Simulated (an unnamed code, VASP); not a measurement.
**SiC in VASP and in the unnamed code**

```xyz
4
Lattice="3.1373 0.0000 0.0000 -1.5687 2.7170 0.0000 0.0000 0.0000 4.9327" Properties=species:S:1:pos:R:3 pbc="T T T"
Si    0.0000    1.8113    1.2332
Si    1.5687    0.9057    3.6995
C     1.5687    0.9057    1.2332
C     0.0000    1.8113    3.6995
```

Alike in both runs: task single point; functional PBE-based screened hybrid with a share of 0.3 of exact exchange and HFSCREEN = 0.3; k mesh 6 × 6 × 2; occupations fermi-dirac, width 0.02 eV; no spin polarisation.

|  | VASP | unnamed code |
| --- | --- | --- |
| version | VASP 6.6.1 | unnamed code |
| potentials or method | VASP PAW PBE potentials, release 64 (Si, C) | plane waves |
| plane-wave cutoff (eV) | 520 | 420 |
| valence electrons in the cell | 16 | 16 |

|  | VASP | unnamed code | unnamed code less VASP |
| --- | --- | --- | --- |
| pressure (GPa) | -2.0 | -1.6 | +0.44 |
| traceless stress, the component that is largest in VASP (GPa) | 2.00 | 1.49 | -0.508 |

VASP's potentials were made for PBE, not for PBE-based screened hybrid. The unnamed code's warnings: stress exchange threshold loose, stress scf threshold loose.

The k mesh is coarse, so the values compare programs but aren't converged.

How long it took:

- unnamed code: 7.8 s of wall time on 4 threads of an Arm Neoverse N1, started by `dft run input.yaml --threads 4 --pin off --max-ram 3686MiB --backend cpu --events-out ev --progress --plain --runs-dir out`.

Each run was timed once on a host shared with other jobs, which can slow it. A time includes anything else that the run computed. The unnamed code was a development build.
